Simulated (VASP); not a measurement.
Here is a VASP 6.6.1 calculation.

Contents of INCAR:

```
PREC = Accurate
ENCUT = 520
EDIFF = 1E-6
ISMEAR = 0
SIGMA = 0.1
LREAL = F
LASPH = T
NELM = 80
ALGO = Normal
ISIF = 2
LWAVE = F
LCHARG = T
GGA = PE
LELF = T
LVHAR = T
NBANDS = 40
```

KPOINTS

```
Automatic mesh
0
Gamma
  12 12 4
```

The input POSCAR:

```
Sc5S
1.0
    3.4079977961      0.0000000000      0.0000000000
   -1.7039988980      2.9514126674      0.0000000000
    0.0000000000      0.0000000000     13.7790423155
Sc S
5 1
Direct
    0.6666666667      0.3333333333      0.8828406300
    0.3333333333      0.6666666667      0.1171593700
    0.3333333333      0.6666666667      0.6897394913
    0.6666666667      0.3333333333      0.3102605087
    0.0000000000      0.0000000000      0.5000000000
    0.0000000000      0.0000000000      0.0000000000
```

Potentials or basis: VASP PAW PBE potentials, release 64 (Sc_sv, S).

Command:

```bash
$ cat potpaw_PBE.64/Sc_sv/POTCAR potpaw_PBE.64/S/POTCAR > POTCAR
$ mpirun -np 1 vasp_std > vasp.out
```

What does it give for the largest force?

0.034 eV/Å.

Predict the band gap on the k mesh.

zero (an odd number of electrons rules out a gap without spin polarisation).

Forces on the atoms (eV/Å):
```
Sc   0.000  0.000 -0.034
Sc   0.000  0.000  0.034
Sc   0.000  0.000  0.002
Sc   0.000  0.000 -0.002
Sc   0.000  0.000  0.000
S    0.000  0.000  0.000
```

Cost: the PBE single point behind this (6 atoms in its input) took 17 min of wall time on one MPI rank of Intel Xeon 8259CL. The host was shared with other jobs, which can slow a run.
